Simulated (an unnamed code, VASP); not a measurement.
AlGaN2 in VASP and in the unnamed code

```xyz
4
Lattice="3.0913 -0.0008 -0.0414 -0.0008 3.1414 0.0452 -0.0583 0.0636 4.4163" Properties=species:S:1:pos:R:3 pbc="T T T"
Al    1.5448    1.6130    2.2032
Ga    0.0011    0.0416   -0.0359
N     1.4998   -0.0022    3.2456
N    -0.0426    1.5835    1.2154
```

Change from the starting cell: all atoms moved at random (sigma 0.03 Å a component), cell strained at random (sigma 0.01).

Alike in both runs: task single point; functional LDA; k mesh 8 × 8 × 6; occupations gaussian, width 0.05 eV; no spin polarisation.

|  | VASP | unnamed code |
| --- | --- | --- |
| version | VASP 6.6.1 | unnamed code |
| potentials or method | VASP PAW LDA potentials, release 64 (Al, Ga_d, N), cutoff 600 eV | scalar-relativistic, plane waves, PAW |
| valence electrons in the cell | 26 | 26 |

```csv
,VASP,unnamed code,unnamed code less VASP
gap on the k mesh at the Fermi level (eV),2.79,2.78,-0.010
least direct gap on the mesh (eV),2.79,2.78,-0.010
pressure (GPa),-0.2,-1.0,-0.78
"traceless stress, the component that is largest in VASP (GPa)",7.05,6.87,-0.180
rms of the force components (eV/Å),0.648,0.642,-0.0056
```

LDA's correlation is that of Perdew and Zunger in VASP and of Perdew and Wang (1992) in the unnamed code. Atom by atom the forces differ by 0.015 eV/Å (rms over components).

Time and hardware:

|  | VASP | unnamed code |
| --- | --- | --- |
| wall time | not given | 17 s |
| run on | 1 core | 1 thread |
| processor | Intel Xeon 6975P-C | Intel Xeon Platinum 8488C (Sapphire Rapids) |
| launch command | `mpirun -np 1 vasp_std > vasp.out` | `dft run input.yaml --threads 1 --pin off --max-ram 2560MiB --backend cpu --events-out ev --progress --plain --runs-dir out` |

Each run was timed once on a host shared with other jobs, which can slow it. A time includes anything else that the run computed. The unnamed code was a development build. These times show the scale of the cost.
